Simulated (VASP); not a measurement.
# Mg (Fd-3m) in VASP: a series of runs

Aim: see how the results for Mg move with the level of theory and the settings. Levels: PBE, PBEsol. Tasks: single point.

Program: VASP 6.6.1. These are calculated values, not measurements. Logs are shortened: lines on timing, memory, paths and dates and some standing lists are left out, and cuts for length are marked.

## Step 1: The cell of the first run

Symmetry: Fd-3m, No. 227, cubic system. Conventional cell: a = 6.855 Å, b = 6.855 Å, c = 6.855 Å, α = 90.00°, β = 90.00°, γ = 90.00°. Mg (site symmetry -43m) has 4 Mg at 2.97 Å within 3.9 Å.

This isn't the form of Mg at room conditions, which is hcp.

## Step 2: Single point, PBE

Contents of INCAR:

```
SYSTEM = Mg
  PREC = Accurate
  ENCUT = 520
  EDIFF = 1E-6
  ISMEAR = -1
  SIGMA = 0.08
  LREAL = .False.
  LASPH = .True.
  NELM = 80
  ALGO = Normal
  ISIF = 2
  LWAVE = .False.
  LCHARG = .False.
  GGA = PE
  NBANDS = 9
```

Contents of KPOINTS:

```
Automatic mesh
0
Gamma
  9 9 9
  0 0 0
```

Contents of POSCAR:

```
Mg
1.0
    0.0000000000      3.4275338026      3.4275338026
    3.4275338026      0.0000000000      3.4275338026
    3.4275338026      3.4275338026      0.0000000000
Mg
2
Direct
    0.0000000000      0.0000000000      0.0000000000
    0.2500000000      0.2500000000      0.2500000000
```

Potentials or basis: VASP PAW PBE potentials, release 64 (Mg).

Run with:

```bash
cat potpaw_PBE.64/Mg/POTCAR > POTCAR
mpirun -np 1 vasp_std > vasp.out
```

OUTCAR:

```text
SYSTEM = Mg
   PREC = Accurate
   ENCUT = 520
   EDIFF = 1E-6
   ISMEAR = -1
   LREAL = .False.
   LASPH = .True.
   NELM = 80
   ISIF = 2
   GGA = PE

 ion  position               nearest neighbor table
   1  0.000  0.000  0.000-   2 2.97   2 2.97   2 2.97   2 2.97
   2  0.250  0.250  0.250-   1 2.97   1 2.97   1 2.97   1 2.97

  LATTYP: Found a face centered cubic cell.
 ALAT       =     6.8550676052

  Lattice vectors:

 A1 = (   0.0000000000,   3.4275338026,   3.4275338026)
 A2 = (   3.4275338026,   0.0000000000,   3.4275338026)
 A3 = (   3.4275338026,   3.4275338026,   0.0000000000)

Analysis of symmetry for initial positions (statically):
=====================================================================
 Subroutine PRICEL returns:
 Original cell was already a primitive cell.

 Routine SETGRP: Setting up the symmetry group for a
 face centered cubic supercell.

 Subroutine GETGRP returns: Found 48 space group operations
 (whereof 24 operations were pure point group operations)
 out of a pool of 48 trial point group operations.

The static configuration has the point symmetry T_d .
 The point group associated with its full space group is O_h .

Analysis of symmetry for dynamics (positions and initial velocities):
=====================================================================
 Subroutine PRICEL returns:
 Original cell was already a primitive cell.

 Routine SETGRP: Setting up the symmetry group for a
 face centered cubic supercell.

 Subroutine GETGRP returns: Found 48 space group operations
 (whereof 24 operations were pure point group operations)
 out of a pool of 48 trial point group operations.

The dynamic configuration has the point symmetry T_d .
 The point group associated with its full space group is O_h .

 Subroutine INISYM returns: Found 48 space group operations
 (whereof 24 operations are pure point group operations),
 and found     1 'primitive' translations

----------------------------------------------------------------------------------------

                                     Primitive cell

  volume of cell :      80.5333

  direct lattice vectors                    reciprocal lattice vectors
     0.000000000  3.427533803  3.427533803    -0.145877482  0.145877482  0.145877482
     3.427533803  0.000000000  3.427533803     0.145877482 -0.145877482  0.145877482
     3.427533803  3.427533803  0.000000000     0.145877482  0.145877482 -0.145877482

  length of vectors
     4.847264789  4.847264789  4.847264789     0.252667210  0.252667210  0.252667210

[... 85 lines left out ...]
   NFREE  =      0    steps in history (QN), initial steepest desc. (CG)
   ISIF   =      2    stress and relaxation
   ISYM   =      2    0-nonsym 1-usesym 2-fastsym
   POTIM  = 0.5000    time-step for ionic-motion
   TEBEG  =    0.0;   TEEND  =   0.0 temperature during run
   PSTRESS=    0.0 pullay stress
   NELECT =       4.0000    total number of electrons
   NUPDOWN=      -1.0000    fix difference up-down
   EMIN   =  10.00;   EMAX   =-10.00  energy-range for DOS
   EFERMI =   0.00;   METHOD = LEGACY
   ISMEAR =    -1;   SIGMA  =   0.08  broadening in eV -4-tet -1-fermi 0-gaus
   EFERMI_NEDOS =   21; number of points for ismear=-14 and -15
   IALGO  =     38    algorithm
   IMIX   =      4    mixing-type and parameters
     AMIX     =   0.40;   BMIX     =  1.00
     AMIX_MAG =   1.60;   BMIX_MAG =  1.00
  volume/ion in A,a.u.               =      40.27       271.73
  Fermi-wavevector in a.u.,A,eV,Ry     =   0.601778  1.137196  4.927172  0.362137
  Thomas-Fermi vector in A             =   1.654139
   LORBIT       =      0    0 simple, 1 ext, 2 COOP (PROOUT), +10 PAW based schemes
   GGA     = PE    functional components
   LHFCALC =     F    Hartree Fock is set to
   AEXX    =    0.0000 exact exchange contribution
   IVDW    =     0    specifies the selected vdW correction
   LEPSILON=     F    determine dielectric tensor
   LRPA    =     F    only Hartree local field effects (RPA)
 non-spin polarized calculation
  energy-cutoff  :      520.00
  volume of cell :       80.53
 maximum number of plane-waves:      2185
   NGX = 17   NGY = 17   NGZ = 17

 number of electron       4.0000000 magnetization

 Free energy of the ion-electron system (eV)
  ---------------------------------------------------
  ext. energy  EPLUGINS =         0.00000000
  ---------------------------------------------------
  free energy    TOTEN  =        -1.47961466 eV

  energy without entropy =       -1.45496643  energy(sigma->0) =       -1.46729055

 E-fermi :   0.0954     XC(G=0):  -6.6832

 val. band max:        0.0539647370   @ k =   0.3333   0.3333   0.0000
 cond. band min:       0.2563206752   @ k =  -0.4444   0.3333   0.1111
 fundamental gap:      0.2023559381
 Fermi energy:         0.0954144239

 k-point     1 :       0.0000    0.0000    0.0000
  band No.  band energies     occupation
      1      -4.8370      2.00000
      2       3.2919      0.00000
      3       3.2919      0.00000
      4       3.2919      0.00000
      5       4.3573      0.00000
      6       4.3573      0.00000
      7       4.3573      0.00000
      8       5.8570      0.00000
      9       6.8726      0.00000
[... 265 lines left out ...]
 k-point    24 :       0.4444    0.4444    0.0000
  band No.  band energies     occupation
      1      -2.5261      2.00000
      2      -1.3081      2.00000
      3       1.1119      0.00001
      4       1.1119      0.00001
      5       2.5249      0.00000
      6       2.6800      0.00000
      7       9.1291      0.00000
      8       9.1291      0.00000
      9       9.6979      0.00000

 [... further k-points ...]

------------------------ aborting loop because EDIFF is reached ----------------------------------------

  FORCE on cell =-STRESS in cart. coord.  units (eV):
  Direction    XX          YY          ZZ          XY          YZ          ZX
  --------------------------------------------------------------------------------------
  -------------------------------------------------------------------------------------
  Total        0.0105790      0.0105790      0.0105790      0.0000000      0.0000000      0.0000000
  in kB        0.2104652      0.2104652      0.2104652      0.0000000      0.0000000      0.0000000
  external PRESSURE =       0.2104652 kB  Pullay stress =       0.0000000 kB

 VOLUME and BASIS-vectors are now :
 -----------------------------------------------------------------------------
  energy-cutoff  :      520.00
  volume of cell :       80.53
      direct lattice vectors                 reciprocal lattice vectors
     0.000000000  3.427533803  3.427533803    -0.145877482  0.145877482  0.145877482
     3.427533803  0.000000000  3.427533803     0.145877482 -0.145877482  0.145877482
     3.427533803  3.427533803  0.000000000     0.145877482  0.145877482 -0.145877482

 POSITION                                       TOTAL-FORCE (eV/Angst)
 -----------------------------------------------------------------------------------
      0.00000      0.00000      0.00000         0.000000      0.000000      0.000000
      1.71377      1.71377      1.71377        -0.000000     -0.000000     -0.000000
 -----------------------------------------------------------------------------------
    total drift:                                0.000000      0.000000     -0.000000

  FREE ENERGIE OF THE ION-ELECTRON SYSTEM (eV)
  ---------------------------------------------------
  free  energy   TOTEN  =        -1.4796146621 eV

  energy  without entropy=       -1.4549664326  energy(sigma->0) =       -1.46729055
```

OSZICAR:

```text
N       E                     dE             d eps       ncg     rms          rms(c)
DAV:   1     0.915375190913E+00    0.91538E+00   -0.11855E+03   630   0.289E+02
DAV:   2    -0.143929581293E+01   -0.23547E+01   -0.22761E+01   860   0.239E+01
DAV:   3    -0.147846988788E+01   -0.39174E-01   -0.39073E-01   796   0.272E+00
DAV:   4    -0.147862195669E+01   -0.15207E-03   -0.15206E-03   836   0.173E-01
DAV:   5    -0.147862284517E+01   -0.88848E-06   -0.88846E-06   797   0.122E-02    0.587E-01
DAV:   6    -0.147928031582E+01   -0.65747E-03   -0.30978E-03   739   0.212E-01    0.379E-01
DAV:   7    -0.147949907178E+01   -0.21876E-03   -0.11061E-02   698   0.396E-01    0.310E-02
DAV:   8    -0.147961007392E+01   -0.11100E-03   -0.39195E-04   751   0.813E-02    0.569E-03
DAV:   9    -0.147961528705E+01   -0.52131E-05   -0.52881E-06   851   0.102E-02    0.189E-03
DAV:  10    -0.147961466205E+01    0.62500E-06   -0.68657E-07   695   0.340E-03
   1 F= -.14796147E+01 E0= -.14672905E+01  d E =-.246482E-01
```

stdout:

```text
POSCAR found type information on POSCAR Mg
 POSCAR found :  1 types and       2 ions
 scaLAPACK will be used
 LDA part: xc-table for (Slater+PW92), standard interpolation
 POSCAR, INCAR and KPOINTS ok, starting setup
 FFT: planning ... GRIDC
 FFT: planning ... GRID_SOFT
 FFT: planning ... GRID
 WAVECAR not read
 entering main loop
```

It took 17 s on 1 thread of AMD EPYC 7R13 (Zen 3), shared host; peak memory 0.17 GiB.

What came out:

```yaml
Free_energy: -1.4796 eV
Pressure: 0.0 GPa
Band_gap_on_the_k_mesh: zero (bands 2 and 3 overlap by 3.64 eV)
```

## Step 3: Single point, PBEsol, collinear spin

Contents of INCAR:

```
PREC     = Accurate       # precision mode
ENCUT    = 520            # plane-wave cutoff, eV
EDIFF    = 1E-6           # SCF threshold, eV
ISMEAR   = -1             # smearing method
SIGMA    = 0.08           # smearing width, eV
LREAL    = False          # projectors in reciprocal space
LASPH    = True           # aspherical terms in the spheres
NELM     = 150            # most SCF steps
ALGO     = Normal         # electronic algorithm
ISIF     = 2              # what is computed and relaxed
LWAVE    = False          # write WAVECAR
LCHARG   = False          # write CHGCAR
ISPIN    = 2              # spin polarisation
MAGMOM   = 2 1            # initial moments
LORBIT   = 11             # projections on sites
GGA      = PS             # functional
NBANDS   = 13             # bands
```

Contents of KPOINTS:

```
regular mesh
0
Gamma
  9 9 9
```

POSCAR is that of step 2.

Potentials or basis: VASP PAW PBE potentials, release 64 (Mg).

Run with:

```bash
cat potpaw_PBE.64/Mg/POTCAR > POTCAR
mpirun -np 1 vasp_std > vasp.out
```

It took 55 s on 1 thread of AMD EPYC 7R13 (Zen 3), shared host; peak memory 0.22 GiB.

Results (log left out):

| Property | Result |
| --- | --- |
| Free energy | -1.7974 eV |
| Pressure | -0.4 GPa |
| Band gap on the k mesh | zero (filled and empty bands overlap) |
| Net moment | 0.00 μB per cell |
| Valence electrons inside the program's atomic spheres | Mg 0.35 |

Levels at points of the mesh, in eV from the Fermi level:
Spin up:
```
           k point  band 1  band 2  band 3  band 4  band 5  band 6  band 7
(0.00, 0.00, 0.00)   -4.92    3.22    3.22    3.22    4.27    4.27    4.27
```
Spin down:
| k point | band 1 | band 2 | band 3 | band 4 | band 5 | band 6 |
| --- | --- | --- | --- | --- | --- | --- |
| (0.00, 0.00, 0.00) | -4.92 | 3.22 | 3.22 | 3.22 | 4.27 | 4.27 |

Caveat: the PAW data sets were made with another functional, which shifts forces and pressure a little.
